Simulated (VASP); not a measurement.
Runs of VASP 6.6.1 on Co. The structure is that of space group Fd-3m (No. 227), or close to it. The cells are those of the table. This isn't the form of Co at room conditions, which is hcp.

| task | spin | cell | k mesh | cutoff (eV) | smearing | gap on the mesh (eV) | pressure (GPa) | moment (μB) |
| --- | --- | --- | --- | --- | --- | --- | --- | --- |
| single point | off | a = 3.420 Å, angles 60.0°, 2 atoms | 12 × 12 × 12 | 600 | fermi-dirac 0.1 eV | none | 10.5 | - |
| relaxation of cell and atoms | collinear, ferromagnetic start | relaxed from a = 3.484 Å, angles 60.0°, 2 atoms | 11 × 11 × 11 | 600 | fermi-dirac 0.05 eV | none | 0.0 | 3.49 |
| single point | off | a = 3.563 Å, angles 60.0°, 2 atoms | 12 × 12 × 12 | 600 | fermi-dirac 0.1 eV | none | -4.7 | - |
| single point | collinear, ferromagnetic start | a = 3.634 Å, angles 60.0°, 2 atoms | 17 × 17 × 17 | 520 | fermi-dirac 0.05 eV | none | (a) | 3.49 |

Alike in all rows: level RPBE; potentials or basis VASP PAW PBE potentials, release 64 (Co).

Question: Estimate the missing entries.

Answer: (a) -0.5.

Caveats: the PAW data sets were made with another functional, which shifts forces and pressure a little; the cell stands under pressure (at least some runs); the cell stands under tension (at least some runs).

A gap of «none» marks levels without a gap at the run's occupations.

Wall-clock times with 2 atoms in the input: RPBE single point (3 runs), 22 s to 2.7 min each; RPBE cell relaxation, 3.2 min. They ran on one MPI rank of AMD EPYC 9R14 (Zen 4) or Intel Xeon 8481C. Launch command: `mpirun -np 1 vasp_std > vasp.out`. This isn't a like-for-like benchmark. The hosts were shared, so the times are rough.
